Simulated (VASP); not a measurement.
A run of VASP 6.6.1 is set up as follows.

INCAR

```
SYSTEM = Al25N24
  PREC = Accurate
  ENCUT = 520
  EDIFF = 1E-6
  ISMEAR = 0
  SIGMA = 0.01
  LREAL = Auto
  LASPH = .TRUE.
  NELM = 100
  ALGO = Normal
  ISIF = 2
  LWAVE = .FALSE.
  LCHARG = .FALSE.
  GGA = PE
  IBRION = 2
  NSW = 65
  EDIFFG = -0.025
  NELECT = 194.0
  LUSENCCL = .FALSE.
```

File KPOINTS:

```
Automatic mesh
0
Gamma
  2 2 2
  0.5 0.5 0.5
```

The input POSCAR:

```
Al25N24
1.0
    3.1302084199     -5.4216800216      5.0180433219
    3.1302084199      5.4216800216      5.0180433219
   -6.2604168399      0.0000000000      5.0180433219
Al N
25 24
Direct
    0.6656509754      0.3331132851      0.4996499683
    0.9944854297      0.6589638652      0.8260735518
    0.3331132851      0.4996499683      0.6656509754
    0.8304935023      0.5014181960      0.1644336762
    0.1808877638      0.3605594198      1.0017639087
    0.4996499683      0.6656509754      0.3331132851
    0.8260735518      0.9944854297      0.6589638652
    0.1644336762      0.8304935023      0.5014181960
    0.5014181960      0.1644336762      0.8304935023
    0.6589638652      0.8260735518      0.9944854297
    1.0017639087      0.1808877638      0.3605594198
    0.3605594198      1.0017639087      0.1808877638
    0.6649346457      0.4946354418      0.8313708675
    0.9892984867      0.8298946504      0.1471462782
    0.3346651003      0.6705843703      0.9972583691
    0.8313708675      0.6649346457      0.4946354418
    0.1680337686      0.5058445788      0.3333507084
    0.4946354418      0.8313708675      0.6649346457
    0.8298946504      0.1471462782      0.9892984867
    0.1471462782      0.9892984867      0.8298946504
    0.5058445788      0.3333507084      0.1680337686
    0.6705843703      0.9972583691      0.3346651003
    0.9972583691      0.3346651003      0.6705843703
    0.3333507084      0.1680337686      0.5058445788
    0.0980324984      0.0980324984      0.0980324984
    0.7932716243      0.4611092604      0.6251462835
    0.1269505451      0.7718819471      0.9490034485
    0.4611092604      0.6251462835      0.7932716243
    0.9599219913      0.6269875341      0.2890231161
    0.3053532518      0.4704790359      0.1323898529
    0.6251462835      0.7932716243      0.4611092604
    0.9490034485      0.1269505451      0.7718819471
    0.2890231161      0.9599219913      0.6269875341
    0.6269875341      0.2890231161      0.9599219913
    0.7718819471      0.9490034485      0.1269505451
    0.1323898529      0.3053532518      0.4704790359
    0.4704790359      0.1323898529      0.3053532518
    0.4619163304      0.2949782116      0.6287141926
    0.7902718147      0.6230577113      0.9569604407
    0.1277919143      0.4573145447      0.7926829965
    0.6287141926      0.4619163304      0.2949782116
    0.9571056293      0.2978773197      0.1267121409
    0.2949782116      0.6287141926      0.4619163304
    0.6230577113      0.9569604407      0.7902718147
    0.9569604407      0.7902718147      0.6230577113
    0.2978773197      0.1267121409      0.9571056293
    0.4573145447      0.7926829965      0.1277919143
    0.7926829965      0.1277919143      0.4573145447
    0.1267121409      0.9571056293      0.2978773197
```

Potentials or basis: VASP PAW PBE potentials, release 64 (Al, N).

Command:

```bash
$ cat potpaw_PBE.64/Al/POTCAR potpaw_PBE.64/N/POTCAR > POTCAR
$ mpirun -np 1 vasp_std > vasp.out
```

(1) Predict the energy gained by relaxing.

Results:

(1) 19.6 meV/atom.

Caveat: the cell carries a net charge on a neutralising background, which shifts energy and pressure; the cell differs from its parent crystal (with an interstitial atom).

The PBE relaxation behind this (49 atoms in its input) took 8.1 min on one NVIDIA H100 GPU, with one MPI rank of AMD EPYC 7R13 (Zen 3). The host and GPU were shared with other jobs, which can slow a run.
